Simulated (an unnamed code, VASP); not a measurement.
One calculation of Nb, two programs

```
Nb
1.0
     2.81256    0.00000    0.00000
    -0.93752    2.65171    0.00000
     0.00000    0.00000   26.48225
Nb
6
Direct
  0.50000 0.50000 0.28321
  0.00000 0.00000 0.36993
  0.50000 0.50000 0.45664
  0.00000 0.00000 0.54336
  0.50000 0.50000 0.63007
  0.00000 0.00000 0.71679
```

Alike in both runs: task single point; functional LDA; k mesh 13 × 13 × 1; occupations gaussian, width 0.1 eV; no spin polarisation.

```csv
,VASP,unnamed code
version,VASP 6.6.1,unnamed code
potentials or method,"VASP PAW LDA potentials, release 64 (Nb_sv)","scalar-relativistic, plane waves, PAW"
plane-wave cutoff (eV),400,420
valence electrons in the cell,78,78
```

The unnamed code gave:

| Property | Result |
| --- | --- |
| gap on the k mesh at the Fermi level (eV) | none |
| rms of the force components (eV/Å) | 0.171 |

Task: What did VASP give for the same quantities?

Result: gap on the k mesh at the Fermi level (eV): none; rms of the force components (eV/Å): 0.169.

LDA's correlation is that of Perdew and Zunger in VASP and of Perdew and Wang (1992) in the unnamed code. Atom by atom the forces differ by 0.002 eV/Å (rms over components). A gap of «none» marks a metal or a gap that the smearing closes. The unnamed code's warnings: xc potential rough in thin density.

How long it took:

|  | VASP | unnamed code |
| --- | --- | --- |
| wall time | not given | 56 s |
| run on | 1 core | 1 thread |
| processor | Intel Xeon 8259CL | Arm Neoverse V2 |
| launch command | `mpirun -np 1 vasp_std > vasp.out` | `dft run input.yaml --threads 1 --pin off --max-ram 2560MiB --backend cpu --events-out ev --progress --plain --runs-dir out` |

Each time is that of a single run on a shared host, so it is rough. A time includes anything else that the run computed. The unnamed code was a development build. These times show the scale of the cost.
